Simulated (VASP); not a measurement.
A run of VASP 6.6.1:

INCAR

```
PREC     = Accurate       # precision mode
ENCUT    = 400            # plane-wave cutoff, eV
EDIFF    = 1E-6           # SCF threshold, eV
ISMEAR   = 0              # smearing method
SIGMA    = 0.1            # smearing width, eV
LREAL    = F              # projectors in reciprocal space
LASPH    = T              # aspherical terms in the spheres
NELM     = 120            # most SCF steps
ALGO     = Normal         # electronic algorithm
ISIF     = 2              # what is computed and relaxed
LWAVE    = F              # write WAVECAR
LCHARG   = T              # write CHGCAR
LDIPOL   = T            
IDIPOL   = 3            
DIPOL    = 0.5 0.5 0.500
GGA      = PE             # functional
IVDW     = 12             # dispersion correction
LELF     = T              # ELF
LVHAR    = T            
LVACPOTAV= T            
NBANDS   = 18             # bands
GGA_COMPAT= F            
NELMDL   = -8
```

The input KPOINTS:

```
Automatic mesh
0
Gamma
  15 15 1
```

File POSCAR:

```
PtSe2
1.0
    3.4230000000      0.0000000000      0.0000000000
   -1.7115000000      2.9644049572      0.0000000000
    0.0000000000      0.0000000000     32.0000000000
Pt Se
1 2
Direct
    0.0000000000      0.0000000000      0.5000000000
    0.3333333333      0.6666666667      0.5479218750
    0.3333333333      0.6666666667      0.4520781250
```

Potentials or basis: VASP PAW PBE potentials, release 64 (Pt, Se).

Command:

```bash
$ cat potpaw_PBE.64/Pt/POTCAR potpaw_PBE.64/Se/POTCAR > POTCAR
$ mpirun -np 1 vasp_std > vasp.out
```

Hardware: 1 thread of Intel(R) Xeon(R) Processor (Emerald Rapids) (shared host).

Task: Estimate the wall time of this run.

Result: Run time: 2.4 min on 1 thread of Intel(R) Xeon(R) Processor (Emerald Rapids), with other jobs on the host, peak memory 0.39 GiB. Counts: scf iterations 24, k points 27.
